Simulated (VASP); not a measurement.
# Si3N4 (P6_3/m) in VASP: single point with r2SCAN

Aim: the single point of Si3N4 with r2SCAN.

Program: VASP 6.6.1. These are calculated values, not measurements. Logs are shortened: lines on timing, memory, paths and dates and some standing lists are left out, and cuts for length are marked.

## Step 1: The cell of the first run

The structure is hexagonal, space group P6_3/m (No. 176). Conventional cell: a = 7.664 Å, b = 7.664 Å, c = 2.926 Å, α = 90.00°, β = 90.00°, γ = 120.00°. Within 2.3 Å of Si (site symmetry m) lie 4 N at 1.74 to 1.75 Å. N (site symmetry -6) has 3 Si at 1.74 Å within 2.3 Å. Within 2.3 Å of N (site symmetry m) lie 3 Si at 1.75 Å.

## Step 2: Single point, r2SCAN

POSCAR reads:

```
Si3N4
1.0
    7.6639217127      0.0000000000      0.0000000000
   -3.8319608564      6.6371508959      0.0000000000
    0.0000000000      0.0000000000      5.8525451452
Si N
12 16
Direct
    0.2310829733      0.8249730151      0.3750000000
    0.4061099583      0.2310829733      0.1250000000
    0.8249730151      0.5938900417      0.1250000000
    0.1750269849      0.4061099583      0.3750000000
    0.5938900417      0.7689170267      0.3750000000
    0.7689170267      0.1750269849      0.1250000000
    0.2310829733      0.8249730151      0.8750000000
    0.4061099583      0.2310829733      0.6250000000
    0.8249730151      0.5938900417      0.6250000000
    0.1750269849      0.4061099583      0.8750000000
    0.5938900417      0.7689170267      0.8750000000
    0.7689170267      0.1750269849      0.6250000000
    0.3333333333      0.6666666667      0.3750000000
    0.6666666667      0.3333333333      0.1250000000
    0.9691646980      0.6699922986      0.3750000000
    0.2991723994      0.9691646980      0.1250000000
    0.6699922986      0.7008276006      0.1250000000
    0.3300077014      0.2991723994      0.3750000000
    0.0308353020      0.3300077014      0.1250000000
    0.7008276006      0.0308353020      0.3750000000
    0.3333333333      0.6666666667      0.8750000000
    0.6666666667      0.3333333333      0.6250000000
    0.9691646980      0.6699922986      0.8750000000
    0.2991723994      0.9691646980      0.6250000000
    0.6699922986      0.7008276006      0.6250000000
    0.3300077014      0.2991723994      0.8750000000
    0.0308353020      0.3300077014      0.6250000000
    0.7008276006      0.0308353020      0.8750000000
```

INCAR.step1 reads:

```
SYSTEM = Si3N4
ALGO = Normal
EDIFF = 1E-5
ENCUT = 660
GGA = PE
GGA_COMPAT = .FALSE.
ISMEAR = 0
LASPH = .TRUE.
LCHARG = .FALSE.
LREAL = .FALSE.
LWAVE = .TRUE.
NBANDS = 84
NELM = 120
PREC = Accurate
SIGMA = 0.01
```

INCAR.step2 reads:

```
SYSTEM = Si3N4
ALGO = Normal
EDIFF = 1E-6
ENCUT = 660
GGA_COMPAT = .FALSE.
ISIF = 2
ISMEAR = 0
ISTART = 1
LASPH = .TRUE.
LCHARG = .FALSE.
LMIXTAU = .TRUE.
LREAL = .FALSE.
LWAVE = .FALSE.
METAGGA = R2SCAN
NBANDS = 84
NELM = 120
PREC = Accurate
SIGMA = 0.01
```

KPOINTS reads:

```
Automatic mesh
0
Gamma
  1 1 1
  0.25 0.25 0.25
```

Potentials or basis: VASP PAW PBE potentials, release 64 (Si, N).

On the command line:

```sh
$ cat potpaw_PBE.64/Si/POTCAR potpaw_PBE.64/N/POTCAR > POTCAR
$ cp INCAR.step1 INCAR
$ mpirun -np 1 vasp_std > vasp.out
$ cp INCAR.step2 INCAR
$ mpirun -np 1 vasp_std > vasp.out
```

OUTCAR:

```text
SYSTEM = Si3N4
   EDIFF = 1E-6
   ENCUT = 660
   ISIF = 2
   ISMEAR = 0
   ISTART = 1
   LASPH = .TRUE.
   LREAL = .FALSE.
   METAGGA = R2SCAN
   NELM = 120
   PREC = Accurate

 ion  position               nearest neighbor table
   1  0.231  0.825  0.375-  13 1.74  15 1.75  16 1.75  24 1.75   7 2.93   7 2.93   5 3.02   4 3.02
                             8 3.07   2 3.07   9 3.07   3 3.07
   2  0.406  0.231  0.125-  14 1.74  16 1.75  18 1.75  26 1.75   8 2.93   8 2.93   6 3.02   3 3.02
                             1 3.07   7 3.07  10 3.07   4 3.07
   3  0.825  0.594  0.125-  14 1.74  17 1.75  15 1.75  23 1.75   9 2.93   9 2.93   2 3.02   6 3.02
                             1 3.07   7 3.07  11 3.07   5 3.07
   4  0.175  0.406  0.375-  13 1.74  18 1.75  19 1.75  27 1.75  10 2.93  10 2.93   5 3.02   1 3.02
                            12 3.07   6 3.07   8 3.07   2 3.07
   5  0.594  0.769  0.375-  13 1.74  20 1.75  17 1.75  25 1.75  11 2.93  11 2.93   1 3.02   4 3.02
                            12 3.07   6 3.07   9 3.07   3 3.07
   6  0.769  0.175  0.125-  14 1.74  19 1.75  20 1.75  28 1.75  12 2.93  12 2.93   2 3.02   3 3.02
                             5 3.07  11 3.07  10 3.07   4 3.07
   7  0.231  0.825  0.875-  21 1.74  23 1.75  16 1.75  24 1.75   1 2.93   1 2.93  11 3.02  10 3.02
                             8 3.07   2 3.07   9 3.07   3 3.07
   8  0.406  0.231  0.625-  22 1.74  24 1.75  18 1.75  26 1.75   2 2.93   2 2.93  12 3.02   9 3.02
                             7 3.07   1 3.07   4 3.07  10 3.07
   9  0.825  0.594  0.625-  22 1.74  25 1.75  23 1.75  15 1.75   3 2.93   3 2.93   8 3.02  12 3.02
[... 30 lines left out ...]
 A1 = (   7.6639217127,   0.0000000000,   0.0000000000)
 A2 = (  -3.8319608564,   6.6371508959,   0.0000000000)
 A3 = (   0.0000000000,   0.0000000000,   5.8525451452)

Analysis of symmetry for initial positions (statically):
=====================================================================
 Subroutine PRICEL returns following result:

  LATTYP: Found a hexagonal cell.
 ALAT       =     7.6639217127
 C/A-ratio  =     0.3818244343

  Lattice vectors:

 A1 = (   7.6639217127,   0.0000000000,   0.0000000000)
 A2 = (  -3.8319608564,   6.6371508959,   0.0000000000)
 A3 = (   0.0000000000,   0.0000000000,   2.9262725726)

   2 primitive cells build up your supercell.

 Routine SETGRP: Setting up the symmetry group for a
 hexagonal supercell.

 Subroutine GETGRP returns: Found 12 space group operations
 (whereof  6 operations were pure point group operations)
 out of a pool of 24 trial point group operations.

The static configuration has the point symmetry S_6 .
 The point group associated with its full space group is C_6h.

Analysis of symmetry for dynamics (positions and initial velocities):
=====================================================================
 Subroutine PRICEL returns following result:

  LATTYP: Found a hexagonal cell.
 ALAT       =     7.6639217127
 C/A-ratio  =     0.3818244343

  Lattice vectors:

 A1 = (   7.6639217127,   0.0000000000,   0.0000000000)
 A2 = (  -3.8319608564,   6.6371508959,   0.0000000000)
 A3 = (   0.0000000000,   0.0000000000,   2.9262725726)

   2 primitive cells build up your supercell.

 Routine SETGRP: Setting up the symmetry group for a
 hexagonal supercell.

 Subroutine GETGRP returns: Found 12 space group operations
 (whereof  6 operations were pure point group operations)
 out of a pool of 24 trial point group operations.

The dynamic configuration has the point symmetry S_6 .
 The point group associated with its full space group is C_6h.

 Subroutine INISYM returns: Found 12 space group operations
 (whereof  6 operations are pure point group operations),
 and found     2 'primitive' translations

----------------------------------------------------------------------------------------

                                     Primitive cell

  volume of cell :     148.8496

  direct lattice vectors                    reciprocal lattice vectors
     7.663921713  0.000000000  0.000000000     0.130481500  0.075333529  0.000000000
    -3.831960856  6.637150896  0.000000000     0.000000000  0.150667058  0.000000000
     0.000000000  0.000000000  2.926272573     0.000000000  0.000000000  0.341731666

  length of vectors
     7.663921713  7.663921713  2.926272573     0.150667058  0.150667058  0.341731666

  position of ions in fractional coordinates (direct lattice)
     0.231082973  0.824973015  0.750000000
     0.406109958  0.231082973  0.250000000
     0.824973015  0.593890042  0.250000000
[... 25 lines left out ...]
                12          18
                13          19
                14          20

----------------------------------------------------------------------------------------

 KPOINTS: Automatic mesh

Automatic generation of k-mesh.
 Grid dimensions read from file:
 generate k-points for:    1    1    1

 Generating k-lattice:

  Cartesian coordinates                     Fractional coordinates (reciprocal lattice)
     0.130481500  0.075333529  0.000000000     1.000000000  0.000000000  0.000000000
     0.000000000  0.150667058  0.000000000     0.000000000  1.000000000  0.000000000
     0.000000000  0.000000000  0.170865833     0.000000000  0.000000000  1.000000000

  Length of vectors
     0.150667058  0.150667058  0.170865833

  Shift w.r.t. Gamma in fractional coordinates (k-lattice)
     0.250000000  0.250000000  0.250000000

 Subroutine IBZKPT returns following result:
 ===========================================

 Found      1 irreducible k-points:

 Following reciprocal coordinates:
            Coordinates               Weight
  0.250000  0.250000  0.250000     12.000000
   k-points           NKPTS =      1   k-points in BZ     NKDIM =      1   number of bands    NBANDS=     84
   number of dos      NEDOS =    301   number of ions     NIONS =     28
   total plane-waves  NPLWV = 204800
   dimension x,y,z NGX =    64 NGY =   64 NGZ =   50
   dimension x,y,z NGXF=   128 NGYF=  128 NGZF=  100
   ions per type =              12  16
   NGX,Y,Z   is equivalent  to a cutoff of  13.88, 13.88, 14.20 a.u.
   NGXF,Y,Z  is equivalent  to a cutoff of  27.77, 27.77, 28.41 a.u.
 SYSTEM =  Si3N4
   PREC   = accura    normal or accurate (medium, high low for compatibility)
   ISTART =      1    job   : 0-new  1-cont  2-samecut
   ICHARG =      0    charge: 1-file 2-atom 10-const
   ISPIN  =      1    spin polarized calculation?
   LNONCOLLINEAR =      F non collinear calculations
   LSORBIT =      F    spin-orbit coupling
   LASPH  =      T    aspherical Exc in radial PAW
   ENCUT  =  660.0 eV  48.51 Ry    6.96 a.u.  16.05 16.05 12.26*2*pi/ulx,y,z
   NELM   =    120;   NELMIN=  2; NELMDL=  0     # of ELM steps
   EDIFF  = 0.1E-05   stopping-criterion for ELM
   LREAL  =      F    real-space projection
   EDIFFG = 0.1E-04   stopping-criterion for IOM
   NSW    =      0    number of steps for IOM
   IBRION =     -1    ionic relax: 0-MD 1-quasi-New 2-CG
   NFREE  =      0    steps in history (QN), initial steepest desc. (CG)
   ISIF   =      2    stress and relaxation
   ISYM   =      2    0-nonsym 1-usesym 2-fastsym
   POTIM  = 0.5000    time-step for ionic-motion
   TEBEG  =    0.0;   TEEND  =   0.0 temperature during run
   PSTRESS=    0.0 pullay stress
   NELECT =     128.0000    total number of electrons
   NUPDOWN=      -1.0000    fix difference up-down
   EMIN   =  10.00;   EMAX   =-10.00  energy-range for DOS
   EFERMI =   0.00;   METHOD = LEGACY
   ISMEAR =     0;   SIGMA  =   0.01  broadening in eV -4-tet -1-fermi 0-gaus
   EFERMI_NEDOS =   21; number of points for ismear=-14 and -15
   IALGO  =     38    algorithm
   IMIX   =      4    mixing-type and parameters
     AMIX     =   0.40;   BMIX     =  1.00
     AMIX_MAG =   1.60;   BMIX_MAG =  1.00
  volume/ion in A,a.u.               =      10.63        71.75
  Fermi-wavevector in a.u.,A,eV,Ry     =   1.235622  2.334987 20.772856  1.526762
  Thomas-Fermi vector in A             =   2.370264
   LORBIT       =      0    0 simple, 1 ext, 2 COOP (PROOUT), +10 PAW based schemes
   METAGGA = R2SCAN    functional components
   LHFCALC =     F    Hartree Fock is set to
   AEXX    =    0.0000 exact exchange contribution
   IVDW    =     0    specifies the selected vdW correction
   LEPSILON=     F    determine dielectric tensor
   LRPA    =     F    only Hartree local field effects (RPA)
 non-spin polarized calculation
 Gauss-broadening in eV      SIGMA  =   0.01
  energy-cutoff  :      660.00
  volume of cell :      297.70
 maximum number of plane-waves:     11468
 NGX is ok and might be reduce to    64

 number of electron     127.9999992 magnetization

 Free energy of the ion-electron system (eV)
  ---------------------------------------------------
  ext. energy  EPLUGINS =         0.00000000
  ---------------------------------------------------
  free energy    TOTEN  =      -288.43640588 eV

  energy without entropy =     -288.43640588  energy(sigma->0) =     -288.43640588

 E-fermi :   5.8931     XC(G=0): -11.2730

 val. band max:        5.7967717963   @ k =   0.2500   0.2500   0.2500
 cond. band min:      11.7812040841   @ k =   0.2500   0.2500   0.2500
 fundamental gap:      5.9844322878
 Fermi energy:         5.8931473028

 k-point     1 :       0.2500    0.2500    0.2500
  band No.  band energies     occupation
      1     -12.0842      2.00000
      2     -11.6245      2.00000
      3     -11.5401      2.00000
      4     -10.8327      2.00000
      5     -10.5140      2.00000
      6     -10.4913      2.00000
[... 68 lines left out ...]
     75      13.1375      0.00000
     76      13.3622      0.00000
 [bands above 76 left out]

------------------------ aborting loop because EDIFF is reached ----------------------------------------

  FORCE on cell =-STRESS in cart. coord.  units (eV):
  Direction    XX          YY          ZZ          XY          YZ          ZX
  --------------------------------------------------------------------------------------
  -------------------------------------------------------------------------------------
  Total       -9.5507035     -9.5507035    -12.1727499      0.0000015      0.0000000      0.0000000
  in kB      -51.4006274    -51.4006274    -65.5121358      0.0000081      0.0000000      0.0000000
  external PRESSURE =     -56.1044635 kB  Pullay stress =       0.0000000 kB

 VOLUME and BASIS-vectors are now :
 -----------------------------------------------------------------------------
  energy-cutoff  :      660.00
  volume of cell :      297.70
      direct lattice vectors                 reciprocal lattice vectors
     7.663921713  0.000000000  0.000000000     0.130481500  0.075333529  0.000000000
    -3.831960856  6.637150896  0.000000000     0.000000000  0.150667058  0.000000000
     0.000000000  0.000000000  5.852545145     0.000000000  0.000000000  0.170865833

 POSITION                                       TOTAL-FORCE (eV/Angst)
 -----------------------------------------------------------------------------------
     -1.39026      5.47547      2.19470        -0.001070     -0.041667      0.000000
      2.22689      1.53373      0.73157         0.035550     -0.021760      0.000000
      4.04677      3.94174      0.73157        -0.036620     -0.019907      0.000000
     -0.21480      2.69541      2.19470         0.036620      0.019907      0.000000
      1.60507      5.10342      2.19470        -0.035550      0.021760      0.000000
      5.22222      1.16168      0.73157         0.001070      0.041667     -0.000000
[... 20 lines left out ...]
     -1.02826      2.19031      3.65784        -0.001157      0.019751      0.000000
      5.25293      0.20466      5.12098        -0.017683      0.008873     -0.000000
 -----------------------------------------------------------------------------------
    total drift:                                0.000001     -0.000000      0.000000

  FREE ENERGIE OF THE ION-ELECTRON SYSTEM (eV)
  ---------------------------------------------------
  free  energy   TOTEN  =      -288.4364058765 eV

  energy  without entropy=     -288.4364058765  energy(sigma->0) =     -288.43640588
```

Run time: 4.5 min. Hardware: 1 thread of Intel Xeon (Emerald Rapids), shared host; peak memory 0.52 GiB.

What came out:

```yaml
Free_energy: -288.4364 eV
Pressure: -5.6 GPa
Largest_force: 0.042 eV/Å
```

Forces in eV/Å, atoms in the order of the input:
```
Si  -0.001 -0.042  0.000
Si   0.036 -0.022  0.000
Si  -0.037 -0.020  0.000
Si   0.037  0.020  0.000
Si  -0.036  0.022  0.000
Si   0.001  0.042  0.000
Si  -0.001 -0.042  0.000
Si   0.036 -0.022  0.000
Si  -0.037 -0.020  0.000
Si   0.037  0.020  0.000
Si  -0.036  0.022  0.000
Si   0.001  0.042  0.000
N    0.000  0.000  0.000
N    0.000  0.000  0.000
N    0.001 -0.020  0.000
N    0.018 -0.009  0.000
N   -0.017 -0.011  0.000
N    0.017  0.011  0.000
N   -0.001  0.020  0.000
N   -0.018  0.009  0.000
N    0.000  0.000  0.000
N    0.000  0.000  0.000
N    0.001 -0.020  0.000
N    0.018 -0.009  0.000
N   -0.017 -0.011  0.000
N    0.017  0.011  0.000
N   -0.001  0.020  0.000
N   -0.018  0.009  0.000
```

Levels at points of the mesh, in eV from the Fermi level:
```tsv
k point	band 60	band 61	band 62	band 63	band 64	band 65	band 66	band 67	band 68	band 69
(0.25, 0.25, 0.25)	-0.77	-0.66	-0.40	-0.32	-0.10	5.89	6.19	6.25	6.52	6.58
```

Caveat: the k points lie up to 1.07 Å⁻¹ apart, too coarse for converged energies, forces and pressures; the PAW data sets were made with another functional, which shifts forces and pressure a little.
